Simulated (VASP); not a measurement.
# SiTeS in VASP: settings compared, part 2 of 3

VASP 6.6.1. Earlier steps stand in the parts before.

## (3) Relaxation of cell and atoms, PBE

Contents of INCAR:

```
SYSTEM = SiTeS
ALGO = Normal
DIPOL = 0.5 0.5 0.500
EDIFF = 1E-7
EDIFFG = -0.005
ENCUT = 500
GGA = PE
GGA_COMPAT = .FALSE.
IBRION = 2
IDIPOL = 3
ISIF = 3
ISMEAR = -1
LASPH = .TRUE.
LATTICE_CONSTRAINTS = .TRUE. .TRUE. .FALSE.
LCHARG = .FALSE.
LDIPOL = .TRUE.
LREAL = .FALSE.
LWAVE = .FALSE.
NELM = 120
NELMDL = -8
NELMIN = 4
NSW = 80
PREC = Accurate
SIGMA = 0.02
```

Contents of KPOINTS:

```
k-points
0
G
  12 12 1
  0 0 0
```

Contents of POSCAR:

```
SiTeS
1.0
    3.4724367600      0.0000000000      0.0000000000
   -1.7362183800      3.0072184472      0.0000000000
    0.0000000000      0.0000000000     18.0000000000
Si S Te
1 1 1
Direct
    0.0000000000      0.0000000000      0.5000000000
    0.3333333333      0.6666666667      0.5783879503
    0.6666666667      0.3333333333      0.4216120497
```

Potentials or basis: VASP PAW PBE potentials, release 64 (Si, S, Te).

The run is started by

```
$ cat potpaw_PBE.64/Si/POTCAR potpaw_PBE.64/S/POTCAR potpaw_PBE.64/Te/POTCAR > POTCAR
$ mpirun -np 1 vasp_std > vasp.out
```

OUTCAR:

```text
SYSTEM = SiTeS
   EDIFF = 1E-7
   EDIFFG = -0.005
   ENCUT = 500
   GGA = PE
   IBRION = 2
   ISIF = 3
   ISMEAR = -1
   LASPH = .TRUE.
   LREAL = .FALSE.
   NELM = 120
   NELMDL = -8
   NELMIN = 4
   NSW = 80
   PREC = Accurate

 ion  position               nearest neighbor table
   1  0.000  0.000  0.500-   2 2.45   3 2.45   3 2.45   2 2.45   3 2.45   2 2.45
   2  0.333  0.667  0.578-   1 2.45   1 2.45   1 2.45
   3  0.667  0.333  0.422-   1 2.45   1 2.45   1 2.45

  LATTYP: Found a hexagonal cell.
 ALAT       =     3.4724367600
 C/A-ratio  =     5.1836797166

  Lattice vectors:

 A1 = (   3.4724367600,   0.0000000000,   0.0000000000)
 A2 = (  -1.7362183800,   3.0072184472,   0.0000000000)
 A3 = (   0.0000000000,   0.0000000000,  18.0000000000)

Analysis of symmetry for initial positions (statically):
=====================================================================
 Subroutine PRICEL returns:
 Original cell was already a primitive cell.

 Routine SETGRP: Setting up the symmetry group for a
 hexagonal supercell.

 Subroutine GETGRP returns: Found  6 space group operations
 (whereof  6 operations were pure point group operations)
 out of a pool of 24 trial point group operations.

The static configuration has the point symmetry C_3v.

Analysis of symmetry for dynamics (positions and initial velocities):
=====================================================================
 Subroutine PRICEL returns:
 Original cell was already a primitive cell.

 Routine SETGRP: Setting up the symmetry group for a
 hexagonal supercell.

 Subroutine GETGRP returns: Found  6 space group operations
 (whereof  6 operations were pure point group operations)
 out of a pool of 24 trial point group operations.

The dynamic configuration has the point symmetry C_3v.

[... 150 lines left out ...]
  Direction    XX          YY          ZZ          XY          YZ          ZX
  --------------------------------------------------------------------------------------
  -------------------------------------------------------------------------------------
  Total        4.7892624      4.7892624      3.8250346     -0.0000000     -0.0000000      0.0000000
  in kB       40.8232319     40.8232319     32.6042435     -0.0000000     -0.0000000      0.0000000
  external PRESSURE =      38.0835691 kB  Pullay stress =       0.0000000 kB
[... 92 lines left out ...]
  FREE ENERGIE OF THE ION-ELECTRON SYSTEM (eV)
  ---------------------------------------------------
  free  energy   TOTEN  =       -12.9433242622 eV

  energy  without entropy=      -12.9424644532  energy(sigma->0) =      -12.94289436

[... ionic steps 4 to 10 ...]

--------------------------------------- Ionic step       11  -------------------------------------------

 number of electron      15.9999999 magnetization

------------------------ aborting loop because EDIFF is reached ----------------------------------------
[... 69 lines left out ...]
--------------------------------------- Ionic step       13  -------------------------------------------

 number of electron      15.9999999 magnetization

 dipolmoment           0.000000      0.000000      0.038971 electrons x Angstroem

 Free energy of the ion-electron system (eV)
  ---------------------------------------------------
  ext. energy  EPLUGINS =         0.00000000
  ---------------------------------------------------
  free energy    TOTEN  =       -13.02106892 eV

  energy without entropy =      -13.01993774  energy(sigma->0) =      -13.02050333

 E-fermi :  -0.7576     XC(G=0):  -3.9295

 val. band max:       -0.8040859758   @ k =   0.4167   0.0833   0.0000
 cond. band min:      -0.6629782695   @ k =   0.3333  -0.0000   0.0000
 fundamental gap:      0.1411077063
 Fermi energy:        -0.7575500552

 k-point     1 :       0.0000    0.0000    0.0000
  band No.  band energies     occupation
      1     -16.0065      2.00000
      2     -13.5647      2.00000
      3      -7.5216      2.00000
      4      -3.3057      2.00000
      5      -3.2096      2.00000
      6      -3.2096      2.00000
      7      -0.2077      0.00000
      8      -0.2077      0.00000
      9       0.1596      0.00000
     10       2.5145      0.00000
     11       2.7236      0.00000
     12       2.7236      0.00000
[... 258 lines left out ...]
      1     -13.9179      2.00000
      2     -11.4157      2.00000
      3      -9.6164      2.00000
      4      -6.5360      2.00000
      5      -5.8685      2.00000
      6      -5.8359      2.00000
      7      -3.2033      2.00000
      8      -2.5268      2.00000
      9      -0.2129      0.00000
     10       3.0406      0.00000
     11       3.9046      0.00000
     12       4.2068      0.00000

------------------------ aborting loop because EDIFF is reached ----------------------------------------

 vacuum level on the upper side and lower side of the slab       (xc-potential included)         0.303        -0.338

  FORCE on cell =-STRESS in cart. coord.  units (eV):
  Direction    XX          YY          ZZ          XY          YZ          ZX
  --------------------------------------------------------------------------------------
  -------------------------------------------------------------------------------------
  Total       -0.0043162     -0.0043162     -0.0187686      0.0000000      0.0000000      0.0000000
  in kB       -0.0357595     -0.0357595     -0.1554985      0.0000000      0.0000000      0.0000000
  external PRESSURE =      -0.0756725 kB  Pullay stress =       0.0000000 kB
[... 18 lines left out ...]
  FREE ENERGIE OF THE ION-ELECTRON SYSTEM (eV)
  ---------------------------------------------------
  free  energy   TOTEN  =       -13.0210689219 eV

  energy  without entropy=      -13.0199377379  energy(sigma->0) =      -13.02050333

 reached required accuracy - stopping structural energy minimisation

 vacuum level on the upper side and lower side of the slab         4.308         3.648
```

CONTCAR:

```text
SiTeS
   1.00000000000000
     3.5221368693757156    0.0000000000000000    0.0000000000000000
    -1.7610684346878578    3.0502600044904069    0.0000000000000000
     0.0000000000000000    0.0000000000000000   18.0000000000000000
  Si              S               Te
     1     1     1
Direct
     0.0000000000000000    1.0000000000000000    0.5099097811303069
     0.3333333332999970    0.6666666667000030    0.5790506482607225
     0.6666666667000030    0.3333333332999970    0.4110395706089707

  0.00000000E+00  0.00000000E+00  0.00000000E+00
  0.00000000E+00  0.00000000E+00  0.00000000E+00
  0.00000000E+00  0.00000000E+00  0.00000000E+00
```

Run time: 8.4 min. Hardware: 1 thread of Intel Xeon Platinum 8488C (Sapphire Rapids), shared host; peak memory 0.37 GiB.

Results:

```
Free energy                           : -13.0211 eV
Relaxed cell                          : a = 3.522 Å, b = 3.522 Å, c = 18.000 Å, α = 90.00°, β = 90.00°, γ = 120.00°
Space group after relaxing (to 0.1 Å) : P3m1 (No. 156)
Energy gained by relaxing             : 222.1 meV/atom
Ionic steps                           : 13
Band gap on the k mesh                : zero (bands 8 and 9 overlap by 1.19 eV)
```

Forces in eV/Å, atoms in the order of the input:
```
Si   0.000  0.000  0.000
S    0.000  0.000 -0.002
Te   0.000  0.000  0.002
```

Step by step:
```tsv
step	energy change (eV)	largest force (eV/Å)	pressure (GPa)	volume (Å³)
1	0.0000	4.2351	3.81	187.96
2	-0.3988	0.7898	-2.07	218.03
3	-0.5885	0.6165	-0.52	205.40
4	-0.6427	0.3529	0.05	198.15
5	-0.6445	0.5980	0.74	191.69
6	-0.6489	0.4266	0.38	194.87
7	-0.6615	0.2109	0.14	194.50
8	-0.6658	0.0364	-0.12	194.10
9	-0.6659	0.0145	-0.10	194.14
10	-0.6661	0.0133	0.04	192.90
11	-0.6662	0.0109	-0.01	193.37
12	-0.6662	0.0110	-0.02	193.38
13	-0.6662	0.0024	-0.01	193.38
```

Final structure:
```
Si S Te
1.0
     3.52214    0.00000    0.00000
    -1.76107    3.05026    0.00000
     0.00000    0.00000   18.00000
Si S Te
1 1 1
Direct
  0.00000 0.00000 0.50991
  0.33333 0.66667 0.57905
  0.66667 0.33333 0.41104
```

Levels at points of the mesh, in eV from the Fermi level:
```csv
k point,band 5,band 6,band 7,band 8,band 9,band 10,band 11,band 12
"(0.00, 0.00, 0.00)",-2.45,-2.45,0.55,0.55,0.92,3.27,3.48,3.48
"(0.50, 0.00, 0.00)",-3.97,-3.69,-2.08,-0.80,-0.64,2.76,3.98,4.33
```

Caveat: the relaxation moved the vacuum too, so the length across it says nothing of the material; spin-orbit coupling is left out, which moves the levels of the heavy elements.

(Part 2 of 3 ends here.)

The gap in the log of VASP goes by the Fermi energy; the results here count the filled bands.